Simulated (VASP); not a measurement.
# SnTe: single point with PBE

SnTe:

```
Sn Te
1.0
     0.00000    3.18933    3.28501
     3.18933    0.00000    3.28501
     3.18933    3.18933    0.00000
Sn Te
1 1
Direct
  0.00000 0.00000 0.00000
  0.50000 0.50000 0.50000
```

This cell differs from its parent crystal: uniaxial z strain +3.0%.

* Program: VASP 6.6.1
* Task: single point
* Functional: PBE
* Potentials or basis: VASP PAW PBE potentials, release 64 (Sn_d, Te)
* Cutoff: 500 eV
* k mesh: 8 × 8 × 8
* Occupations: fermi-dirac, width 0.02 eV
* Spin: no spin polarisation
* Dipole correction: no
* Further INCAR settings: ALGO = Normal; EDIFF = 1e-06; NBANDS = 17

```json
{
  "Pressure": "-0.5 GPa",
  "Band gap on the k mesh": "0.05 eV"
}
```

Stress tensor (GPa, compression positive):
```
 0.44  0.00  0.00
 0.00  0.44  0.00
 0.00  0.00 -2.44
```

Levels at points of the mesh, in eV from the valence-band top:
| k point | band 6 | band 7 | band 8 | band 9 | band 10 | band 11 | band 12 | band 13 | band 14 | band 15 |
| --- | --- | --- | --- | --- | --- | --- | --- | --- | --- | --- |
| (0.00, 0.00, 0.00) | -12.32 | -4.90 | -2.05 | -2.05 | -1.75 | 2.80 | 3.45 | 3.45 | 4.76 | 4.96 |
| (0.50, 0.00, 0.00) | -11.19 | -7.99 | -1.67 | -1.59 | 0.00 | 0.05 | 0.46 | 0.54 | 7.65 | 8.53 |
| (0.50, 0.50, 0.00) | -11.05 | -6.29 | -5.06 | -3.37 | -3.37 | 2.50 | 4.72 | 4.72 | 5.63 | 8.86 |
| (0.50, 0.00, 0.50) | -10.90 | -6.45 | -5.12 | -3.59 | -3.27 | 2.43 | 4.24 | 4.95 | 6.08 | 8.78 |

Run time: 2 min on 1 thread of Intel(R) Xeon(R) Processor (Emerald Rapids), with other jobs on the host, peak memory 0.23 GiB.

Caveat: the cell differs from its parent crystal (uniaxial z strain +3.0%); semilocal functionals underestimate gaps, and a narrow one can read as zero; spin-orbit coupling is left out, which moves the levels of the heavy elements. A k mesh can miss the band edges.
